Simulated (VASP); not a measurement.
Write the native input for VASP 6.6.1 that does the following.

- Task: relaxation of cell and atoms
- Functional: PBE
- Potentials or basis: VASP PAW PBE potentials, release 64 (Sb, P)
- Cutoff: 600 eV
- k mesh: 6 × 6 × 4
- Occupations: gaussian, width 0.1 eV
- Spin: no spin polarisation
- Dipole correction: no
- Further INCAR settings: ALGO = Normal; EDIFF = 1e-06; IBRION = 2; EDIFFG = -0.04; NSW = 90; ISIF = 3

The structure of SbP5 lies in POSCAR:

```
SbP5
1.0
    4.8733262321      0.0000000000      0.0000000000
   -2.4366631161      4.2204243180      0.0000000000
    0.0000000000      0.0000000000      5.1513248634
Sb P
1 5
Direct
    0.0000000000      0.0000000000      0.0000000000
    0.5000000000      0.0000000000      0.5000000000
    0.5000000000      0.5000000000      0.5000000000
    0.0000000000      0.5000000000      0.5000000000
    0.3333333333      0.6666666667      0.0000000000
    0.6666666667      0.3333333333      0.0000000000
```

The cell was generated, and may not be a known phase.

One way to write it, as run:

INCAR

```
SYSTEM = SbP5
PREC = Accurate
ENCUT = 600
EDIFF = 1E-6
ISMEAR = 0
SIGMA = 0.1
LREAL = .FALSE.
LASPH = .TRUE.
NELM = 80
ALGO = Normal
ISIF = 3
LWAVE = .FALSE.
LCHARG = .FALSE.
GGA = PE
IBRION = 2
NSW = 90
EDIFFG = -0.04
```

KPOINTS

```
regular mesh
0
G
  6 6 4
  0 0 0
```

Potentials or basis: VASP PAW PBE potentials, release 64 (Sb, P).

The run is started by

```console
$ cat potpaw_PBE.64/Sb/POTCAR potpaw_PBE.64/P/POTCAR > POTCAR
$ mpirun -np 1 vasp_std > vasp.out
```

It gave:

- Relaxed volume: 17.31 Å³/atom
- Relaxed cell: a = 4.964 Å, b = 4.964 Å, c = 4.869 Å, α = 90.00°, β = 90.00°, γ = 120.00°
- Space group after relaxing (to 0.1 Å): P6/mmm (No. 191)
- Energy gained by relaxing: 26.1 meV/atom
- Ionic steps: 5
- Pressure after relaxing: -0.1 GPa
- Band gap on the k mesh: zero (bands 15 and 16 overlap by 1.25 eV)

Caveat: spin-orbit coupling is left out, which moves the levels of the heavy elements.

Wall time 82 s on 1 thread of Intel(R) Xeon(R) 6975P-C (Granite Rapids), with other jobs on the host, peak memory 0.27 GiB.
